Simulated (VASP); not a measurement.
# Hf (P6_3/mmc) in VASP: single point with r2SCAN

Aim: the single point of Hf with r2SCAN.

Everything below comes from runs of VASP 6.6.1. Logs are shortened: lines on timing, memory, paths and dates and some standing lists are left out, and cuts for length are marked.

## Step 1: The cell of the first run

The structure is hexagonal, space group P6_3/mmc (No. 194). The conventional cell has a = 3.199 Å, b = 3.199 Å, c = 5.044 Å, α = 90.00°, β = 90.00°, γ = 120.00°. Hf (site symmetry -6m2) has 12 Hf at 3.13 to 3.20 Å within 4.1 Å.

## Step 2: Single point, r2SCAN

Input file POSCAR:

```
Hf
1.0
    3.1989353824      0.0000000000      0.0000000000
   -1.5994676912      2.7703593062      0.0000000000
    0.0000000000      0.0000000000      5.0437468660
Hf
2
Direct
    0.3333333333      0.6666666667      0.2500000000
    0.6666666667      0.3333333333      0.7500000000
```

Input file INCAR.step1:

```
PREC = Accurate
ENCUT = 520
ISMEAR = 0
SIGMA = 0.1
LREAL = False
LASPH = True
NELM = 100
NBANDS = 17
GGA = PE
ALGO = Normal
EDIFF = 1E-4
LWAVE = True
LCHARG = False
```

Input file INCAR.step2:

```
PREC = Accurate
ENCUT = 520
EDIFF = 1E-6
ISMEAR = 0
SIGMA = 0.1
LREAL = False
LASPH = True
NELM = 100
ALGO = Normal
ISIF = 2
LWAVE = False
LCHARG = False
METAGGA = R2SCAN
LMIXTAU = True
NBANDS = 17
ISTART = 1
```

Input file KPOINTS:

```
regular mesh
0
Gamma
  18 18 8
```

Potentials or basis: VASP PAW PBE potentials, release 64 (Hf_pv).

The run is started by

```sh
$ cat potpaw_PBE.64/Hf_pv/POTCAR > POTCAR
$ cp INCAR.step1 INCAR
$ mpirun -np 1 vasp_std > vasp.out
$ cp INCAR.step2 INCAR
$ mpirun -np 1 vasp_std > vasp.out
```

OUTCAR:

```text
PREC = Accurate
   ENCUT = 520
   EDIFF = 1E-6
   ISMEAR = 0
   LREAL = False
   LASPH = True
   NELM = 100
   ISIF = 2
   METAGGA = R2SCAN
   ISTART = 1

 ion  position               nearest neighbor table
   1  0.333  0.667  0.250-   2 3.13   2 3.13   2 3.13   2 3.13   2 3.13   2 3.13
   2  0.667  0.333  0.750-   1 3.13   1 3.13   1 3.13   1 3.13   1 3.13   1 3.13

  LATTYP: Found a hexagonal cell.
 ALAT       =     3.1989353824
 C/A-ratio  =     1.5766954512

  Lattice vectors:

 A1 = (   3.1989353824,   0.0000000000,   0.0000000000)
 A2 = (  -1.5994676912,   2.7703593062,   0.0000000000)
 A3 = (   0.0000000000,   0.0000000000,   5.0437468660)

Analysis of symmetry for initial positions (statically):
=====================================================================
 Subroutine PRICEL returns:
 Original cell was already a primitive cell.

 Routine SETGRP: Setting up the symmetry group for a
 hexagonal supercell.

 Subroutine GETGRP returns: Found 24 space group operations
 (whereof 12 operations were pure point group operations)
 out of a pool of 24 trial point group operations.

The static configuration has the point symmetry D_3d.
 The point group associated with its full space group is D_6h.

Analysis of symmetry for dynamics (positions and initial velocities):
=====================================================================
 Subroutine PRICEL returns:
 Original cell was already a primitive cell.

 Routine SETGRP: Setting up the symmetry group for a
 hexagonal supercell.

 Subroutine GETGRP returns: Found 24 space group operations
 (whereof 12 operations were pure point group operations)
 out of a pool of 24 trial point group operations.

The dynamic configuration has the point symmetry D_3d.
 The point group associated with its full space group is D_6h.

 Subroutine INISYM returns: Found 24 space group operations
 (whereof 12 operations are pure point group operations),
 and found     1 'primitive' translations

----------------------------------------------------------------------------------------

                                     Primitive cell

  volume of cell :      44.6987

  direct lattice vectors                    reciprocal lattice vectors
     3.198935382  0.000000000  0.000000000     0.312604001  0.180482004  0.000000000
    -1.599467691  2.770359306  0.000000000     0.000000000  0.360964008  0.000000000
     0.000000000  0.000000000  5.043746866     0.000000000  0.000000000  0.198265303

[... 82 lines left out ...]
   NELM   =    100;   NELMIN=  2; NELMDL=  0     # of ELM steps
   EDIFF  = 0.1E-05   stopping-criterion for ELM
   LREAL  =      F    real-space projection
   EDIFFG = 0.1E-04   stopping-criterion for IOM
   NSW    =      0    number of steps for IOM
   IBRION =     -1    ionic relax: 0-MD 1-quasi-New 2-CG
   NFREE  =      0    steps in history (QN), initial steepest desc. (CG)
   ISIF   =      2    stress and relaxation
   ISYM   =      2    0-nonsym 1-usesym 2-fastsym
   POTIM  = 0.5000    time-step for ionic-motion
   TEBEG  =    0.0;   TEEND  =   0.0 temperature during run
   PSTRESS=    0.0 pullay stress
   NELECT =      20.0000    total number of electrons
   NUPDOWN=      -1.0000    fix difference up-down
   EMIN   =  10.00;   EMAX   =-10.00  energy-range for DOS
   EFERMI =   0.00;   METHOD = LEGACY
   ISMEAR =     0;   SIGMA  =   0.10  broadening in eV -4-tet -1-fermi 0-gaus
   EFERMI_NEDOS =   21; number of points for ismear=-14 and -15
   IALGO  =     38    algorithm
   IMIX   =      4    mixing-type and parameters
     AMIX     =   0.40;   BMIX     =  1.00
     AMIX_MAG =   1.60;   BMIX_MAG =  1.00
  volume/ion in A,a.u.               =      22.35       150.82
  Fermi-wavevector in a.u.,A,eV,Ry     =   1.252141  2.366203 21.331988  1.567857
  Thomas-Fermi vector in A             =   2.386055
   LORBIT       =      0    0 simple, 1 ext, 2 COOP (PROOUT), +10 PAW based schemes
   METAGGA = R2SCAN    functional components
   LHFCALC =     F    Hartree Fock is set to
   AEXX    =    0.0000 exact exchange contribution
   IVDW    =     0    specifies the selected vdW correction
   LEPSILON=     F    determine dielectric tensor
   LRPA    =     F    only Hartree local field effects (RPA)
 non-spin polarized calculation
 Gauss-broadening in eV      SIGMA  =   0.10
  energy-cutoff  :      520.00
  volume of cell :       44.70
 maximum number of plane-waves:      1236
 NGX is ok and might be reduce to    24

 number of electron      20.0000003 magnetization

 Free energy of the ion-electron system (eV)
  ---------------------------------------------------
  ext. energy  EPLUGINS =         0.00000000
  ---------------------------------------------------
  free energy    TOTEN  =       -90.30628969 eV

  energy without entropy =      -90.29988688  energy(sigma->0) =      -90.30308829

 E-fermi :   4.8377     XC(G=0): -12.1586

 val. band max:        4.8166640238   @ k =   0.1111   0.1111   0.3750
 cond. band min:       4.8422738955   @ k =   0.1111   0.0000   0.0000
 fundamental gap:      0.0256098717
 Fermi energy:         4.8377300833

 k-point     1 :       0.0000    0.0000    0.0000
  band No.  band energies     occupation
      1     -27.4144      2.00000
      2     -26.6422      2.00000
      3     -26.6422      2.00000
      4     -26.5115      2.00000
      5     -26.5107      2.00000
      6     -26.5107      2.00000
[... 457 lines left out ...]
      4     -26.8513      2.00000
      5     -26.7392      2.00000
      6     -26.6420      2.00000
[... 9 lines left out ...]
     16      11.4356      0.00000
     17      11.8778      0.00000

 [... further k-points ...]

------------------------ aborting loop because EDIFF is reached ----------------------------------------

  FORCE on cell =-STRESS in cart. coord.  units (eV):
  Direction    XX          YY          ZZ          XY          YZ          ZX
  --------------------------------------------------------------------------------------
  -------------------------------------------------------------------------------------
  Total       -0.1477250     -0.1477250     -0.1932374      0.0000000      0.0000000      0.0000000
  in kB       -5.2950450     -5.2950450     -6.9263908      0.0000000      0.0000000      0.0000000
  external PRESSURE =      -5.8388269 kB  Pullay stress =       0.0000000 kB

 VOLUME and BASIS-vectors are now :
 -----------------------------------------------------------------------------
  energy-cutoff  :      520.00
  volume of cell :       44.70
      direct lattice vectors                 reciprocal lattice vectors
     3.198935382  0.000000000  0.000000000     0.312604001  0.180482004  0.000000000
    -1.599467691  2.770359306  0.000000000     0.000000000  0.360964008  0.000000000
     0.000000000  0.000000000  5.043746866     0.000000000  0.000000000  0.198265303

 POSITION                                       TOTAL-FORCE (eV/Angst)
 -----------------------------------------------------------------------------------
     -0.00000      1.84691      1.26094        -0.000000      0.000000      0.000000
      1.59947      0.92345      3.78281         0.000000      0.000000      0.000000
 -----------------------------------------------------------------------------------
    total drift:                                0.000000     -0.000000      0.000000

  FREE ENERGIE OF THE ION-ELECTRON SYSTEM (eV)
  ---------------------------------------------------
  free  energy   TOTEN  =       -90.3062896934 eV

  energy  without entropy=      -90.2998868845  energy(sigma->0) =      -90.30308829
```

OUTCAR.step1:

```text
PREC = Accurate
   ENCUT = 520
   ISMEAR = 0
   LREAL = False
   LASPH = True
[... 705 lines left out ...]
     -0.00000      1.84691      1.26094        -0.000000      0.000000      0.000000
      1.59947      0.92345      3.78281         0.000000     -0.000000      0.000000
 -----------------------------------------------------------------------------------
    total drift:                                0.000000     -0.000000      0.000000

  FREE ENERGIE OF THE ION-ELECTRON SYSTEM (eV)
  ---------------------------------------------------
  free  energy   TOTEN  =       -19.8538869610 eV

  energy  without entropy=      -19.8469863971  energy(sigma->0) =      -19.85043668
```

Run time: 13 min. Hardware: 1 thread of Oxide Virtual Turin-like, shared host; peak memory 0.22 GiB.

What came out:

```
Free energy            : -90.3063 eV
Pressure               : -0.6 GPa
Band gap on the k mesh : zero (bands 10 and 11 overlap by 1.81 eV)
```

Stress tensor (GPa, compression positive):
```
-0.53  0.00  0.00
 0.00 -0.53  0.00
 0.00  0.00 -0.69
```

Caveat: the PAW data sets were made with another functional, which shifts forces and pressure a little; spin-orbit coupling is left out, which moves the levels of the heavy elements.

The gap in the log of VASP goes by the Fermi energy; the results here count the filled bands.